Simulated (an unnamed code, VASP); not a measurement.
# Two plane-wave programs on NiMoIrPdW

```
Ni Mo Pd Ir W
1.0
     2.34460   -1.43138    0.00906
     2.34460    1.43138    0.00906
    -2.20600    0.00000   10.92374
Ni Mo Pd Ir W
1 1 1 1 1
Direct
  0.49838 0.49838 0.29525
  0.31773 0.31773 0.91207
  0.24733 0.24733 0.49061
  0.74982 0.74982 0.10802
  0.68673 0.68673 0.69406
```

Alike in both runs: task relaxation of cell and atoms; functional RPBE; k mesh 8 × 8 × 2; occupations fermi-dirac, width 0.05 eV; collinear spin.

```csv
,VASP,unnamed code
version,VASP 6.6.1,unnamed code
potentials or method,"VASP PAW PBE potentials, release 64 (Ni, Mo_sv, Pd, Ir, W_sv)",unnamed-code PAW
plane-wave cutoff (eV),600,420
valence electrons in the cell,57,81
```

The unnamed code gave:

```
gap on the k mesh at the Fermi level, each at its own relaxed structure (eV)  : none
net moment per atom (μB)                                                      : 0.00
relaxed volume (Å³/atom)                                                      : 14.92
relaxed length of the cell vector where the two differ most in proportion (Å) : 2.762
```

Q: Estimate VASP's values.

A: gap on the k mesh at the Fermi level, each at its own relaxed structure (eV): none; net moment per atom (μB): 0.00; relaxed volume (Å³/atom): 14.93; relaxed length of the cell vector where the two differ most in proportion (Å): 2.763.

VASP's potentials were made for PBE, not for RPBE. A gap of «none» marks a metal or a gap that the smearing closes. VASP's potentials hold 57 valence electrons a cell and the unnamed code's 81, so a difference there can come from the potentials and not from the codes.

Spin-orbit coupling is off throughout. Noted on the unnamed code's run: the plane-wave basis is chosen anew once the cell has moved, so the energies of steps on either side of that aren't comparable.

Cost of the runs:

- unnamed code: 61 s of wall time on 8 threads of an Arm Neoverse V1, started by `dft run input.yaml --threads 8 --pin off --max-ram 20480MiB --backend cpu --events-out ev --progress --plain --runs-dir out`.

Each time is that of a single run on a shared host, so it is rough. The unnamed code's time covers its whole relaxation, of 7 steps. The unnamed code was a development build.
